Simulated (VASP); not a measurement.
Write the native input for VASP 6.6.1 that does the following.

| Quantity | Value |
| --- | --- |
| Task | single point |
| Functional | PBE |
| Potentials or basis | VASP PAW PBE potentials, release 64 (Pt, S, Te) |
| Cutoff | 520 eV |
| k mesh | 12 × 12 × 1 |
| Occupations | fermi-dirac, width 0.02 eV |
| Spin | no spin polarisation |
| Dipole correction | yes |
| Further INCAR settings | ALGO = Normal; EDIFF = 1e-06; NBANDS = 18 |

The structure of TePtS lies in POSCAR:

```
TePtS
1.0
    3.8110006175      0.0000000000      0.0000000000
   -1.9055003088      3.3004233486      0.0000000000
    0.0000000000      0.0000000000     30.1057745008
Pt S Te
1 1 1
Direct
    0.0000000000      0.0000000000      0.3016933194
    0.3333333333      0.6666666667      0.3411207091
    0.6666666667      0.3333333333      0.2540238854
```

The input as run:

INCAR

```
PREC = Accurate ; ENCUT = 520
EDIFF = 1E-6 ; ISMEAR = -1
SIGMA = 0.02 ; LREAL = False
LASPH = True ; NELM = 80
ALGO = Normal ; ISIF = 2
LWAVE = False ; LCHARG = False
LDIPOL = True ; IDIPOL = 3
DIPOL = 0.5 0.5 0.299 ; GGA = PE
NBANDS = 18
```

KPOINTS

```
Automatic mesh
0
Gamma
  12 12 1
```

Potentials or basis: VASP PAW PBE potentials, release 64 (Pt, S, Te).

Run with:

```bash
$ cat potpaw_PBE.64/Pt/POTCAR potpaw_PBE.64/S/POTCAR potpaw_PBE.64/Te/POTCAR > POTCAR
$ mpirun -np 1 vasp_std > vasp.out
```

It gave:

```
Largest force          : 0.032 eV/Å
Band gap on the k mesh : 0.92 eV, indirect (least direct gap 1.31 eV)
```

Caveat: spin-orbit coupling is left out, which moves the levels of the heavy elements.

Wall time 3.3 min on 1 thread of Intel Xeon 6975P-C, with other jobs on the host, peak memory 0.52 GiB.
